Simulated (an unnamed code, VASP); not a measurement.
**One calculation of GaN, two programs**

```
Ga N
1.0
     3.18000    0.00000    0.00000
    -1.59000    2.75396    0.00000
     0.00000    0.00000    5.16600
Ga N
2 2
Direct
  0.66667 0.33333 0.50000
  0.33333 0.66667 0.00000
  0.66667 0.33333 0.87500
  0.33333 0.66667 0.37500
```

Alike in both runs: task single point; functional r2SCAN; k mesh 6 × 6 × 3; occupations fermi-dirac, width 0.05 eV; no spin polarisation.

```csv
,VASP,unnamed code
version,VASP 6.6.1,unnamed code
potentials or method,"VASP PAW PBE potentials, release 64 (Ga_d, N_h)",unnamed-code PAW
plane-wave cutoff (eV),1460,500
valence electrons in the cell,36,36
```

The unnamed code gave:

```
gap on the k mesh at the Fermi level (eV)                     : 2.38
least direct gap on the mesh (eV)                             : 2.38
pressure (GPa)                                                : 1.1
traceless stress, the component that is largest in VASP (GPa) : 1.34
rms of the force components (eV/Å)                            : 0.081
```

Task: Which values does VASP return?

Result: gap on the k mesh at the Fermi level (eV): 2.37; least direct gap on the mesh (eV): 2.37; pressure (GPa): 2.1; traceless stress, the component that is largest in VASP (GPa): 1.38; rms of the force components (eV/Å): 0.082.

VASP's potentials were made for PBE, not for r2SCAN. Atom by atom the forces differ by 0.000 eV/Å (rms over components). With one functional, cell and mesh, what is left measures potentials, basis and numerics.

Noted on the unnamed code's run: odd divisions of the mesh miss points on the zone boundary, where band edges often lie, so the gap on the mesh can be too wide.

Time and hardware:

|  | VASP | unnamed code |
| --- | --- | --- |
| wall time | not given | 6.7 s |
| run on | 1 core | 1 thread |
| processor | Intel Xeon Platinum 8259CL (Skylake/Cascade Lake) | Intel Xeon at 2.3 GHz |
| launch command | `mpirun -np 1 vasp_std > vasp.out` | `dft run input.yaml --threads 1 --pin off --max-ram 3584MiB --backend cpu --events-out ev --progress --plain --runs-dir out` |

Each run was timed once on a shared host, so it is rough. A time includes anything else that the run computed. The unnamed code was a development build. These times show the scale of the cost.
